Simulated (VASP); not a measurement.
# Ce2MnN3 (Immm) in VASP: single point with LDA+U

Aim: the single point of Ce2MnN3 with LDA+U.

Program: VASP 6.6.1. These are calculated values, not measurements. Logs are shortened: lines on timing, memory, paths and dates and some standing lists are left out, and cuts for length are marked.

## Step 1: The cell of the first run

Symmetry: Immm, No. 71, orthorhombic system. Conventional cell: a = 3.445 Å, b = 3.750 Å, c = 12.460 Å, α = 90.00°, β = 90.00°, γ = 90.00°. Within 3.1 Å of Ce (site symmetry mm2) lie 7 N at 2.36 to 2.55 Å. Mn (site symmetry mmm) has 4 N at 1.87 to 2.04 Å within 2.5 Å. N (site symmetry mmm) has 2 Mn at 1.87 Å within 2.5 Å. N (site symmetry mm2) has 1 Mn at 2.04 Å and 5 Ce at 2.36 to 2.55 Å within 2.7 Å.

## Step 2: Single point, LDA+U

INCAR reads:

```
SYSTEM = Ce2MnN3
ALGO = Normal
EDIFF = 1E-6
ENCUT = 520
ISIF = 2
ISMEAR = 0
LASPH = .True.
LCHARG = .False.
LDAU = .True.
LDAUJ = 0.7 0.7 0
LDAUL = 3 2 -1
LDAUPRINT = 1
LDAUTYPE = 1
LDAUU = 5 5 0
LMAXMIX = 6
LREAL = .False.
LWAVE = .False.
NBANDS = 35
NELM = 150
PREC = Accurate
SIGMA = 0.05
```

KPOINTS reads:

```
k-points
0
Gamma
  7 7 7
  0 0 0
```

POSCAR reads:

```
Ce2MnN3
1.0
   -1.7222500700      1.8749700800      6.2300502700
    1.7222500700     -1.8749700800      6.2300502700
    1.7222500700      1.8749700800     -6.2300502700
Ce Mn N
2 1 3
Direct
    0.3533200000      0.3533200000      0.0000000000
    0.6466800000      0.6466800000      0.0000000000
    0.0000000000      0.0000000000      0.0000000000
    0.5000000000      0.0000000000      0.5000000000
    0.1638000000      0.1638000000      0.0000000000
    0.8362000000      0.8362000000      0.0000000000
```

Potentials or basis: VASP PAW LDA potentials, release 64 (Ce, Mn_pv, N).

The run is started by

```bash
$ cat potpaw_LDA.64/Ce/POTCAR potpaw_LDA.64/Mn_pv/POTCAR potpaw_LDA.64/N/POTCAR > POTCAR
$ mpirun -np 1 vasp_std > vasp.out
```

OUTCAR:

```text
SYSTEM = Ce2MnN3
   EDIFF = 1E-6
   ENCUT = 520
   ISIF = 2
   ISMEAR = 0
   LASPH = .True.
   LREAL = .False.
   NELM = 150
   PREC = Accurate

 ion  position               nearest neighbor table
   1  0.353  0.353  0.000-   5 2.36   3 3.13   3 3.13   3 3.13   3 3.13
   2  0.647  0.647  0.000-   6 2.36   3 3.13   3 3.13   3 3.13   3 3.13
   3  0.000  0.000  0.000-   4 1.87   4 1.87   6 2.04   5 2.04   2 3.13   1 3.13   2 3.13   2 3.13
                             1 3.13   1 3.13   2 3.13   1 3.13
   4  0.500  0.000  0.500-   3 1.87   3 1.87
   5  0.164  0.164  0.000-   3 2.04   1 2.36
   6  0.836  0.836  0.000-   3 2.04   2 2.36

  LATTYP: Found a body centered orthorhombic cell.
 ALAT       =     3.4445001400
 B/A-ratio  =     1.0886747010
 C/A-ratio  =     3.6173900518

  Lattice vectors:

 A1 = (  -1.7222500700,   1.8749700800,   6.2300502700)
 A2 = (   1.7222500700,  -1.8749700800,   6.2300502700)
 A3 = (   1.7222500700,   1.8749700800,  -6.2300502700)

Analysis of symmetry for initial positions (statically):
=====================================================================
 Subroutine PRICEL returns:
 Original cell was already a primitive cell.

 Routine SETGRP: Setting up the symmetry group for a
 body centered orthorhombic supercell.

 Subroutine GETGRP returns: Found  8 space group operations
 (whereof  8 operations were pure point group operations)
 out of a pool of  8 trial point group operations.

The static configuration has the point symmetry D_2h.

Analysis of symmetry for dynamics (positions and initial velocities):
=====================================================================
 Subroutine PRICEL returns:
 Original cell was already a primitive cell.

 Routine SETGRP: Setting up the symmetry group for a
 body centered orthorhombic supercell.

 Subroutine GETGRP returns: Found  8 space group operations
 (whereof  8 operations were pure point group operations)
 out of a pool of  8 trial point group operations.

The dynamic configuration has the point symmetry D_2h.

 Subroutine INISYM returns: Found  8 space group operations
 (whereof  8 operations are pure point group operations),
 and found     1 'primitive' translations

----------------------------------------------------------------------------------------

                                     Primitive cell

  volume of cell :      80.4715

  direct lattice vectors                    reciprocal lattice vectors
    -1.722250070  1.874970080  6.230050270     0.000000000  0.266670922  0.080256174
     1.722250070 -1.874970080  6.230050270     0.290317886  0.000000000  0.080256174
     1.722250070  1.874970080 -6.230050270     0.290317886  0.266670922  0.000000000

  length of vectors
     6.730169721  6.730169721  6.730169721     0.278485968  0.301206787  0.394205347

  position of ions in fractional coordinates (direct lattice)
     0.353320000  0.353320000  0.000000000
     0.646680000  0.646680000  0.000000000
     0.000000000  0.000000000  0.000000000
     0.500000000  0.000000000  0.500000000
     0.163800000  0.163800000  0.000000000
     0.836200000  0.836200000  0.000000000

  ion indices of the primitive-cell ions
   primitive index   ion index
                 1           1
                 2           2
                 3           3
                 4           4
                 5           5
                 6           6

----------------------------------------------------------------------------------------

 KPOINTS: k-points

Automatic generation of k-mesh.
 Grid dimensions read from file:
 generate k-points for:    7    7    7

 Generating k-lattice:

  Cartesian coordinates                     Fractional coordinates (reciprocal lattice)
     0.000000000  0.038095846  0.011465168     0.142857143  0.000000000  0.000000000
[... 39 lines left out ...]
 -0.285714  0.428571 -0.000000      8.000000
 [... further k-points ...]
   k-points           NKPTS =     64   k-points in BZ     NKDIM =     64   number of bands    NBANDS=     35
   number of dos      NEDOS =    301   number of ions     NIONS =      6
   total plane-waves  NPLWV = 125000
   dimension x,y,z NGX =    50 NGY =   50 NGZ =   50
   dimension x,y,z NGXF=   100 NGYF=  100 NGZF=  100
   ions per type =               2   1   3
   NGX,Y,Z   is equivalent  to a cutoff of  12.35, 12.35, 12.35 a.u.
   NGXF,Y,Z  is equivalent  to a cutoff of  24.70, 24.70, 24.70 a.u.
 SYSTEM =  Ce2MnN3
   PREC   = accura    normal or accurate (medium, high low for compatibility)
   ISTART =      0    job   : 0-new  1-cont  2-samecut
   ICHARG =      2    charge: 1-file 2-atom 10-const
   ISPIN  =      1    spin polarized calculation?
   LNONCOLLINEAR =      F non collinear calculations
   LSORBIT =      F    spin-orbit coupling
   LASPH  =      T    aspherical Exc in radial PAW
   ENCUT  =  520.0 eV  38.22 Ry    6.18 a.u.  12.51 12.51 12.51*2*pi/ulx,y,z
   NELM   =    150;   NELMIN=  2; NELMDL= -5     # of ELM steps
   EDIFF  = 0.1E-05   stopping-criterion for ELM
   LREAL  =      F    real-space projection
   EDIFFG = 0.1E-04   stopping-criterion for IOM
   NSW    =      0    number of steps for IOM
   IBRION =     -1    ionic relax: 0-MD 1-quasi-New 2-CG
   NFREE  =      0    steps in history (QN), initial steepest desc. (CG)
   ISIF   =      2    stress and relaxation
   ISYM   =      2    0-nonsym 1-usesym 2-fastsym
   POTIM  = 0.5000    time-step for ionic-motion
   TEBEG  =    0.0;   TEEND  =   0.0 temperature during run
   PSTRESS=    0.0 pullay stress
   NELECT =      52.0000    total number of electrons
   NUPDOWN=      -1.0000    fix difference up-down
   EMIN   =  10.00;   EMAX   =-10.00  energy-range for DOS
   EFERMI =   0.00;   METHOD = LEGACY
   ISMEAR =     0;   SIGMA  =   0.05  broadening in eV -4-tet -1-fermi 0-gaus
   EFERMI_NEDOS =   21; number of points for ismear=-14 and -15
   IALGO  =     38    algorithm
   IMIX   =      4    mixing-type and parameters
     AMIX     =   0.40;   BMIX     =  1.00
     AMIX_MAG =   1.60;   BMIX_MAG =  1.00
  volume/ion in A,a.u.               =      13.41        90.51
  Fermi-wavevector in a.u.,A,eV,Ry     =   1.415344  2.674612 27.255160  2.003198
  Thomas-Fermi vector in A             =   2.536792
   LORBIT       =      0    0 simple, 1 ext, 2 COOP (PROOUT), +10 PAW based schemes
 LDA+U is selected, type is set to LDAUTYPE =  1
   angular momentum for each species LDAUL =     3    2   -1
   U (eV)           for each species LDAUU =   5.0  5.0  0.0
   J (eV)           for each species LDAUJ =   0.7  0.7  0.0
   GGA     = CA    functional components
   LHFCALC =     F    Hartree Fock is set to
   AEXX    =    0.0000 exact exchange contribution
   IVDW    =     0    specifies the selected vdW correction
   LEPSILON=     F    determine dielectric tensor
   LRPA    =     F    only Hartree local field effects (RPA)
 non-spin polarized calculation
 Gauss-broadening in eV      SIGMA  =   0.05
  energy-cutoff  :      520.00
  volume of cell :       80.47
 maximum number of plane-waves:      2193
 NGX is ok and might be reduce to    50
   NGX = 25   NGY = 25   NGZ = 25

atom =   1  type =  1  l = 3

 onsite density matrix

spin component  1
[... 99 lines left out ...]
  o =  0.3260  v =  0.0000 -0.0000 -0.9801 -0.0000  0.1984  0.0000  0.0000  0.0000  0.0000  0.0000      0.0000  0.0000  0.0000  0.0000  0.0000  0.0000  0.0000  0.0000  0.0000  0.0000
  o =  0.3260  v =  0.0000  0.0000  0.0000  0.0000  0.0000  0.0000 -0.0000 -0.9801 -0.0000  0.1984      0.0000  0.0000  0.0000  0.0000  0.0000  0.0000  0.0000  0.0000  0.0000  0.0000
  o =  0.4454  v =  0.0000  0.0000  0.1984  0.0000  0.9801  0.0000  0.0000  0.0000  0.0000  0.0000      0.0000  0.0000  0.0000  0.0000  0.0000  0.0000  0.0000  0.0000  0.0000  0.0000
  o =  0.4454  v =  0.0000  0.0000  0.0000  0.0000  0.0000  0.0000  0.0000  0.1984  0.0000  0.9801      0.0000  0.0000  0.0000  0.0000  0.0000  0.0000  0.0000  0.0000  0.0000  0.0000
  o =  0.5010  v =  0.0000  0.0000  0.0000  0.0000  0.0000  1.0000  0.0000  0.0000  0.0000  0.0000      0.0000  0.0000  0.0000  0.0000  0.0000  0.0000  0.0000  0.0000  0.0000  0.0000
  o =  0.5010  v =  1.0000  0.0000  0.0000  0.0000  0.0000  0.0000  0.0000  0.0000  0.0000  0.0000      0.0000  0.0000  0.0000  0.0000  0.0000  0.0000  0.0000  0.0000  0.0000  0.0000
  o =  0.5465  v =  0.0000  1.0000 -0.0000  0.0000 -0.0000  0.0000  0.0000  0.0000  0.0000  0.0000      0.0000  0.0000  0.0000  0.0000  0.0000  0.0000  0.0000  0.0000  0.0000  0.0000
  o =  0.5465  v =  0.0000  0.0000  0.0000  0.0000  0.0000  0.0000  1.0000 -0.0000  0.0000 -0.0000      0.0000  0.0000  0.0000  0.0000  0.0000  0.0000  0.0000  0.0000  0.0000  0.0000
  o =  0.7952  v =  0.0000  0.0000  0.0000  0.0000  0.0000  0.0000 -0.0000 -0.0000  1.0000 -0.0000      0.0000  0.0000  0.0000  0.0000  0.0000  0.0000  0.0000  0.0000  0.0000  0.0000
  o =  0.7952  v =  0.0000 -0.0000 -0.0000  1.0000 -0.0000  0.0000  0.0000  0.0000  0.0000  0.0000      0.0000  0.0000  0.0000  0.0000  0.0000  0.0000  0.0000  0.0000  0.0000  0.0000

 number of electron      52.0000002 magnetization

 Free energy of the ion-electron system (eV)
  ---------------------------------------------------
  ext. energy  EPLUGINS =         0.00000000
  ---------------------------------------------------
  free energy    TOTEN  =       -50.41954522 eV

  energy without entropy =      -50.41404057  energy(sigma->0) =      -50.41679289

 E-fermi :   8.8683     XC(G=0): -12.4531

 val. band max:        8.8552040802   @ k =  -0.1429  -0.2857   0.1429
 cond. band min:       8.8736096629   @ k =  -0.4286  -0.4286   0.2857
 fundamental gap:      0.0184055827
 Fermi energy:         8.8682754566

 k-point     1 :       0.0000    0.0000    0.0000
  band No.  band energies     occupation
      1     -39.2854      2.00000
      2     -38.6460      2.00000
      3     -38.4867      2.00000
      4     -26.2217      2.00000
      5     -26.0079      2.00000
      6     -10.2193      2.00000
[... 901 lines left out ...]
     34       9.6798      0.00000
     35       9.7099      0.00000

 [... further k-points ...]
[... 5 lines left out ...]
  --------------------------------------------------------------------------------------
  -------------------------------------------------------------------------------------
  Total       -4.4669748     -9.9054046     -2.3017368     -0.0000000      0.0000000      0.0000000
  in kB      -88.9369011   -197.2153472    -45.8272869     -0.0000000      0.0000000      0.0000000
  external PRESSURE =    -110.6598451 kB  Pullay stress =       0.0000000 kB

 VOLUME and BASIS-vectors are now :
 -----------------------------------------------------------------------------
  energy-cutoff  :      520.00
  volume of cell :       80.47
      direct lattice vectors                 reciprocal lattice vectors
    -1.722250070  1.874970080  6.230050270     0.000000000  0.266670922  0.080256174
     1.722250070 -1.874970080  6.230050270     0.290317886  0.000000000  0.080256174
     1.722250070  1.874970080 -6.230050270     0.290317886  0.266670922  0.000000000

 POSITION                                       TOTAL-FORCE (eV/Angst)
 -----------------------------------------------------------------------------------
      0.00000      0.00000      4.40240        -0.000000     -0.000000      0.025023
      0.00000      0.00000      8.05770         0.000000     -0.000000     -0.025023
      0.00000      0.00000      0.00000         0.000000     -0.000000      0.000000
      0.00000      1.87497      0.00000         0.000000     -0.000000      0.000000
      0.00000      0.00000      2.04096         0.000000      0.000000      0.380749
      0.00000      0.00000     10.41914        -0.000000      0.000000     -0.380749
 -----------------------------------------------------------------------------------
    total drift:                               -0.000000      0.000000      0.000000

  FREE ENERGIE OF THE ION-ELECTRON SYSTEM (eV)
  ---------------------------------------------------
  free  energy   TOTEN  =       -50.4195452212 eV

  energy  without entropy=      -50.4140405682  energy(sigma->0) =      -50.41679289
```

Wall time 24 min (1 thread of Intel Xeon 6975P-C, shared host); peak memory 0.43 GiB.

Results:

```yaml
Free_energy: -50.4195 eV
Pressure: -11.1 GPa
Largest_force: 0.381 eV/Å
Band_gap_on_the_k_mesh: zero (band 26 reaches 9.26 eV, above the bottom of band 27 at 7.89 eV)
```

Forces in eV/Å, atoms in the order of the input:
```
Ce   0.000  0.000  0.025
Ce   0.000  0.000 -0.025
Mn   0.000  0.000  0.000
N    0.000  0.000  0.000
N    0.000  0.000  0.381
N    0.000  0.000 -0.381
```

Eigenvalues of the final occupation matrices:
| site | spin | trace | eigenvalues |
| --- | --- | --- | --- |
| site 1 f | 1 | 0.38 | 0.03 0.04 0.04 0.05 0.06 0.07 0.10 |
| site 1 f | 2 | 0.38 | 0.03 0.04 0.04 0.05 0.06 0.07 0.10 |
| site 2 f | 1 | 0.38 | 0.03 0.04 0.04 0.05 0.06 0.07 0.10 |
| site 2 f | 2 | 0.38 | 0.03 0.04 0.04 0.05 0.06 0.07 0.10 |
| site 3 d | 1 | 2.61 | 0.33 0.45 0.50 0.55 0.80 |
| site 3 d | 2 | 2.61 | 0.33 0.45 0.50 0.55 0.80 |

Caveat: spin-orbit coupling is left out, which moves the levels of the heavy elements; the run has no spin polarisation; U without spin polarisation on a metal has little footing.
